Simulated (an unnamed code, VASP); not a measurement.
# Two plane-wave programs on Ba

Contents of INCAR:

```
SYSTEM = Ba
  PREC = Accurate
  ENCUT = 500
  EDIFF = 1E-6
  ISMEAR = 0
  SIGMA = 0.15
  LREAL = .False.
  LASPH = .True.
  NELM = 120
  ALGO = Normal
  ISIF = 2
  LWAVE = .False.
  LCHARG = .False.
  GGA = PS
  NBANDS = 11
  GGA_COMPAT = .False.
```

The input KPOINTS:

```
regular mesh
0
Gamma
  14 14 8
  0 0 0
```

File POSCAR:

```
Ba
1.0
    1.7986000000     -3.3580000000      0.0000000000
    1.7986000000      3.3580000000      0.0000000000
    0.0000000000      0.0000000000      6.1560000000
Ba
1
Direct
    0.0000000000      0.0000000000      0.0000000000
```

Input for the unnamed code:

```yaml
crystal:
  lattice:
    - [1.7986, -3.358, 0.0]
    - [1.7986, 3.358, 0.0]
    - [0.0, 0.0, 6.156]
  atoms:
    - { symbol: Ba, position: [0.0, 0.0, 0.0] }
basis:
  ecutwfc: 420
kpoints:
  mp_grid: { grid: [14, 14, 8] }
hamiltonian:
  xc: pbesol
scf:
  occupations: { method: gaussian, width: 0.15 }
output:
  forces: true
  stress: true
  eigenvalues: true
```

Change from the starting cell: strain -0.080 along x and y, +0.080 along z, atoms carried along.

Alike in both runs: task single point; functional PBEsol; k mesh 14 × 14 × 8; occupations gaussian, width 0.15 eV; no spin polarisation.

```csv
,VASP,unnamed code
version,VASP 6.6.1,unnamed code
potentials or method,"VASP PAW PBE potentials, release 64 (Ba_sv)","scalar-relativistic, plane waves, PAW"
plane-wave cutoff (eV),500,420
valence electrons in the cell,10,10
```

|  | VASP | unnamed code | unnamed code less VASP |
| --- | --- | --- | --- |
| gap on the k mesh at the Fermi level (eV) | none | none | - |
| pressure (GPa) | 1.6 | 1.5 | -0.13 |
| traceless stress, the component that is largest in VASP (GPa) | -3.92 | -3.78 | +0.143 |

VASP's potentials were made for PBE, not for PBEsol. A gap of «none» marks a metal or a gap that the smearing closes. The functional is the same, so the differences come from potentials, cutoffs and numerics.

Spin-orbit coupling is off throughout.

How long it took:

|  | unnamed code | VASP |
| --- | --- | --- |
| wall time | 13 s | not given |
| run on | 1 thread | 1 core |
| processor | Arm Neoverse V1 | Intel Xeon 8259CL |
| launch command | `dft run input.yaml --threads 1 --pin off --max-ram 2560MiB --backend cpu --events-out ev --progress --plain --runs-dir out` | `mpirun -np 1 vasp_std > vasp.out` |

Each run was timed once on a host shared with other jobs, which can slow it. A run may also have computed things that aren't shown. The unnamed code was a development build.
